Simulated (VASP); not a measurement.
# P (R-3m) in VASP: further runs, part 2 of 2

VASP 6.6.1. Earlier steps stand in the parts before.

## 3. Relaxation of cell and atoms, PBEsol

Contents of INCAR:

```
PREC = Accurate
ENCUT = 500
EDIFF = 1E-7
ISMEAR = 0
SIGMA = 0.1
LREAL = False
LASPH = True
NELM = 120
ALGO = Normal
ISIF = 3
LWAVE = False
LCHARG = False
GGA = PS
IBRION = 2
NSW = 90
EDIFFG = -0.04
GGA_COMPAT = False
NELMIN = 4
```

Contents of KPOINTS:

```
Automatic mesh
0
Gamma
  6 6 6
```

Contents of POSCAR:

```
P
1.0
    1.8088002694      1.0443113225      2.3357564962
   -1.8088002694      1.0443113225      2.3357564962
    0.0000000000     -2.0886226449      2.3357564962
P
1
Direct
    0.0000000000      0.0000000000      0.0000000000
```

Potentials or basis: VASP PAW PBE potentials, release 64 (P).

Launch:

```
cat potpaw_PBE.64/P/POTCAR > POTCAR
mpirun -np 1 vasp_std > vasp.out
```

Run time: 50 s. Hardware: 1 thread of AMD EPYC 7R43 (Zen 3), shared host; peak memory 0.1 GiB.

The run converged. Its results:

```
Free energy                           : -5.7961 eV
Relaxed volume                        : 14.21 Å³/atom
Relaxed cell                          : a = 2.422 Å, b = 2.422 Å, c = 2.422 Å, α = 89.90°, β = 89.90°, γ = 89.90°
Space group after relaxing (to 0.1 Å) : Pm-3m (No. 221)
Energy gained by relaxing             : 1821.4 meV/atom
Ionic steps                           : 15
Pressure after relaxing               : 0.1 GPa
Band gap on the k mesh                : zero (an odd number of electrons rules out a gap without spin polarisation)
```

Stress tensor (GPa, compression positive):
```
0.14 0.00 0.00
0.00 0.14 0.00
0.00 0.00 0.01
```

The path:
```tsv
step	energy change (eV)	largest force (eV/Å)	pressure (GPa)	volume (Å³)
1	0.0000	0.0000	-18.58	26.47
2	-1.2631	0.0000	-10.03	16.30
3	-1.4204	0.0000	1.31	14.09
4	-1.4249	0.0000	5.90	13.63
5	-1.4247	0.0000	3.72	13.83
6	-1.6383	0.0000	6.91	13.60
7	-1.3355	0.0000	29.49	11.74
8	-1.7184	0.0000	16.60	12.78
9	-1.7793	0.0000	9.53	13.34
10	-1.7799	0.0000	13.08	13.13
11	-1.7346	0.0000	-10.79	15.74
12	-1.8168	0.0000	0.65	14.13
13	-1.8170	0.0000	1.42	14.06
14	-1.8211	0.0000	0.53	14.16
15	-1.8214	0.0000	0.10	14.21
```

Final structure:
```yaml
crystal:
  lattice:
    - [1.71104, 0.98787, 1.40078]
    - [-1.71104, 0.98787, 1.40078]
    - [0.00000, -1.97574, 1.40078]
  atoms:
    - { symbol: P, position: [0.00000, 0.00000, 0.00000] }
```

Levels at points of the mesh, in eV from the Fermi level:
| k point | band 1 | band 2 | band 3 | band 4 | band 5 | band 6 |
| --- | --- | --- | --- | --- | --- | --- |
| (0.00, 0.00, 0.00) | -16.94 | 4.96 | 4.96 | 4.98 | 6.63 | 6.63 |
| (0.50, 0.00, 0.00) | -12.46 | -9.11 | 7.90 | 7.92 | 9.28 | 14.30 |
| (0.50, 0.50, 0.00) | -7.60 | -5.59 | -5.56 | 0.55 | 10.63 | 16.91 |
| (0.50, 0.50, 0.50) | -2.40 | -2.35 | -2.35 | -1.51 | 4.34 | 4.39 |

Caveat: the k points lie up to 0.43 Å⁻¹ apart in the final cell, too coarse for converged energies and pressures of a metal; the volume moved by over 15 % at a fixed basis, so the end points are rough; the PAW data sets were made with another functional, which shifts forces and pressure a little.

## 4. Single point, PBEsol

Contents of INCAR:

```
PREC = Accurate ; ENCUT = 520
EDIFF = 1E-7 ; ISMEAR = 0
SIGMA = 0.1 ; LREAL = False
LASPH = True ; NELM = 60
ALGO = Normal ; ISIF = 2
LWAVE = False ; LCHARG = True
GGA = PS ; LELF = True
LVHAR = True ; NBANDS = 42
```

Contents of KPOINTS:

```
Automatic mesh
0
Gamma
  3 3 3
```

Contents of POSCAR:

```
P
1.0
    3.3627962248      1.9415113057      4.9088101017
   -3.3627962248      1.9415113057      4.9088101017
    0.0000000000     -3.8830226113      4.9088101017
P
12
Direct
    0.1145434155      0.5251034523      0.1145434155
    0.1145434155      0.1145434155      0.5251034523
    0.5251034523      0.1145434155      0.1145434155
    0.8854565845      0.4748965477      0.8854565845
    0.4748965477      0.8854565845      0.8854565845
    0.8854565845      0.8854565845      0.4748965477
    0.2750120509      0.6693388204      0.2750120509
    0.2750120509      0.2750120509      0.6693388204
    0.6693388204      0.2750120509      0.2750120509
    0.7249879491      0.3306611796      0.7249879491
    0.3306611796      0.7249879491      0.7249879491
    0.7249879491      0.7249879491      0.3306611796
```

Potentials or basis: VASP PAW PBE potentials, release 64 (P).

Launch:

```
cat potpaw_PBE.64/P/POTCAR > POTCAR
mpirun -np 1 vasp_std > vasp.out
```

OUTCAR:

```text
PREC = Accurate
   ENCUT = 520
   EDIFF = 1E-7
   ISMEAR = 0
   LREAL = False
   LASPH = True
   NELM = 60
   ISIF = 2
   GGA = PS

 ion  position               nearest neighbor table
   1  0.115  0.525  0.115-   7 2.28  12 2.32  11 2.32   4 2.59   3 2.76   2 2.76
   2  0.115  0.115  0.525-   8 2.28  10 2.32  11 2.32   6 2.59   1 2.76   3 2.76
   3  0.525  0.115  0.115-   9 2.28  12 2.32  10 2.32   5 2.59   1 2.76   2 2.76
   4  0.885  0.475  0.885-  10 2.28   8 2.32   9 2.32   1 2.59   5 2.76   6 2.76
   5  0.475  0.885  0.885-  11 2.28   8 2.32   7 2.32   3 2.59   4 2.76   6 2.76
   6  0.885  0.885  0.475-  12 2.28   9 2.32   7 2.32   2 2.59   5 2.76   4 2.76
   7  0.275  0.669  0.275-   1 2.28   6 2.32   5 2.32   9 2.65   8 2.65
   8  0.275  0.275  0.669-   2 2.28   4 2.32   5 2.32   7 2.65   9 2.65
   9  0.669  0.275  0.275-   3 2.28   6 2.32   4 2.32   7 2.65   8 2.65
  10  0.725  0.331  0.725-   4 2.28   2 2.32   3 2.32  11 2.65  12 2.65
  11  0.331  0.725  0.725-   5 2.28   2 2.32   1 2.32  10 2.65  12 2.65
  12  0.725  0.725  0.331-   6 2.28   3 2.32   1 2.32  10 2.65  11 2.65

[... 460 lines left out ...]
     41      12.4436      0.00000
     42      12.6197      0.00000

------------------------ aborting loop because EDIFF is reached ----------------------------------------

  FORCE on cell =-STRESS in cart. coord.  units (eV):
  Direction    XX          YY          ZZ          XY          YZ          ZX
  --------------------------------------------------------------------------------------
  -------------------------------------------------------------------------------------
  Total       -0.0243374     -0.0243374     -0.1315138      0.0000000     -0.0000000      0.0000000
  in kB       -0.2027758     -0.2027758     -1.0957566      0.0000000     -0.0000000      0.0000000
  external PRESSURE =      -0.5004361 kB  Pullay stress =       0.0000000 kB

 VOLUME and BASIS-vectors are now :
 -----------------------------------------------------------------------------
  energy-cutoff  :      520.00
  volume of cell :      192.29
      direct lattice vectors                 reciprocal lattice vectors
     3.362796225  1.941511306  4.908810102     0.148685786  0.085843779  0.067905119
    -3.362796225  1.941511306  4.908810102    -0.148685786  0.085843779  0.067905119
     0.000000000 -3.883022611  4.908810102     0.000000000 -0.171687557  0.067905119

 POSITION                                       TOTAL-FORCE (eV/Angst)
 -----------------------------------------------------------------------------------
     -1.38063      0.79711      3.70218        -0.001013      0.000585      0.029637
      0.00000     -1.59421      3.70218         0.000000     -0.001170      0.029637
      1.38063      0.79711      3.70218         0.001013      0.000585      0.029637
      1.38063     -0.79711     11.02425         0.001013     -0.000585     -0.029637
     -1.38063     -0.79711     11.02425        -0.001013     -0.000585     -0.029637
      0.00000      1.59421     11.02425         0.000000      0.001170     -0.029637
     -1.32604      0.76559      5.98562        -0.014063      0.008119     -0.016707
      0.00000     -1.53118      5.98562         0.000000     -0.016239     -0.016707
      1.32604      0.76559      5.98562         0.014063      0.008119     -0.016707
      1.32604     -0.76559      8.74081         0.014063     -0.008119      0.016707
     -1.32604     -0.76559      8.74081        -0.014063     -0.008119      0.016707
      0.00000      1.53118      8.74081         0.000000      0.016239      0.016707
 -----------------------------------------------------------------------------------
    total drift:                                0.000000      0.000000     -0.000000

  FREE ENERGIE OF THE ION-ELECTRON SYSTEM (eV)
  ---------------------------------------------------
  free  energy   TOTEN  =       -66.3755616658 eV

  energy  without entropy=      -66.3641770766  energy(sigma->0) =      -66.36986937
```

OSZICAR:

```text
N       E                     dE             d eps       ncg     rms          rms(c)
DAV:   1     0.216445571629E+03    0.21645E+03   -0.26103E+04   504   0.126E+03
DAV:   2    -0.479163525508E+02   -0.26436E+03   -0.25277E+03   618   0.201E+02
DAV:   3    -0.662146130736E+02   -0.18298E+02   -0.17599E+02   648   0.494E+01
DAV:   4    -0.666640946630E+02   -0.44948E+00   -0.44535E+00   648   0.856E+00
DAV:   5    -0.666735718229E+02   -0.94772E-02   -0.94671E-02   678   0.120E+00    0.167E+01
DAV:   6    -0.664661283010E+02    0.20744E+00   -0.12689E-01   616   0.135E+00    0.989E+00
DAV:   7    -0.663756822746E+02    0.90446E-01   -0.19451E-01   600   0.161E+00    0.287E-01
DAV:   8    -0.663754753248E+02    0.20695E-03   -0.18400E-02   616   0.564E-01    0.296E-01
DAV:   9    -0.663755282654E+02   -0.52941E-04   -0.10693E-03   664   0.128E-01    0.167E-01
DAV:  10    -0.663755505360E+02   -0.22271E-04   -0.11255E-04   608   0.415E-02    0.413E-02
DAV:  11    -0.663755619264E+02   -0.11390E-04   -0.29780E-05   624   0.225E-02    0.134E-02
DAV:  12    -0.663755615420E+02    0.38440E-06   -0.35618E-06   624   0.792E-03    0.113E-02
DAV:  13    -0.663755617203E+02   -0.17832E-06   -0.79922E-07   600   0.351E-03    0.264E-03
DAV:  14    -0.663755616658E+02    0.54431E-07   -0.81942E-08   416   0.117E-03
   1 F= -.66375562E+02 E0= -.66369869E+02  d E =-.113846E-01
```

Run time: 1.8 min. Hardware: 1 thread of Intel Xeon 8259CL, shared host; peak memory 0.31 GiB.

Results:

| Item | Value |
| --- | --- |
| Free energy | -66.3756 eV |
| Pressure | -0.1 GPa |
| Largest force | 0.030 eV/Å |
| Band gap on the k mesh | zero (bands 30 and 31 overlap by 0.87 eV) |

Forces on the atoms (eV/Å):
```
P   -0.001  0.001  0.030
P    0.000 -0.001  0.030
P    0.001  0.001  0.030
P    0.001 -0.001 -0.030
P   -0.001 -0.001 -0.030
P    0.000  0.001 -0.030
P   -0.014  0.008 -0.017
P    0.000 -0.016 -0.017
P    0.014  0.008 -0.017
P    0.014 -0.008  0.017
P   -0.014 -0.008  0.017
P    0.000  0.016  0.017
```

Levels at points of the mesh, in eV from the Fermi level:
| k point | band 27 | band 28 | band 29 | band 30 | band 31 | band 32 | band 33 | band 34 |
| --- | --- | --- | --- | --- | --- | --- | --- | --- |
| (0.00, 0.00, 0.00) | 0.01 | 0.01 | 0.44 | 0.44 | 0.49 | 0.52 | 0.52 | 0.91 |

Caveat: the k points lie up to 0.39 Å⁻¹ apart, too coarse for converged energies and pressures of a metal; the PAW data sets were made with another functional, which shifts forces and pressure a little.

## 5. Overview

```csv
task,cell,k mesh,cutoff (eV),gap on the mesh (eV),pressure (GPa)
single point,"a = 3.133 Å, angles 70.5°, 1 atom, atomic positions A",6 × 6 × 6,500,none,-18.6
relaxation of cell and atoms,"relaxed from a = 3.133 Å, angles 70.5°, 1 atom, atomic positions A",6 × 6 × 6,500,none,0.1
single point,"a = 6.259 Å, angles 65.0°, 12 atoms, atomic positions B",3 × 3 × 3,520,none,-0.1
```

Alike in all rows: level PBEsol; potentials or basis VASP PAW PBE potentials, release 64 (P); no spin polarisation; smearing gaussian 0.1 eV.

Caveats: all runs use coarse meshes; the PAW data sets were made with another functional, which shifts forces and pressure a little; the volume moved by over 15 % at a fixed basis, so the end points are rough (at least some runs).

Total energies depend on the potentials used, so only differences within one code and one set of settings carry meaning.
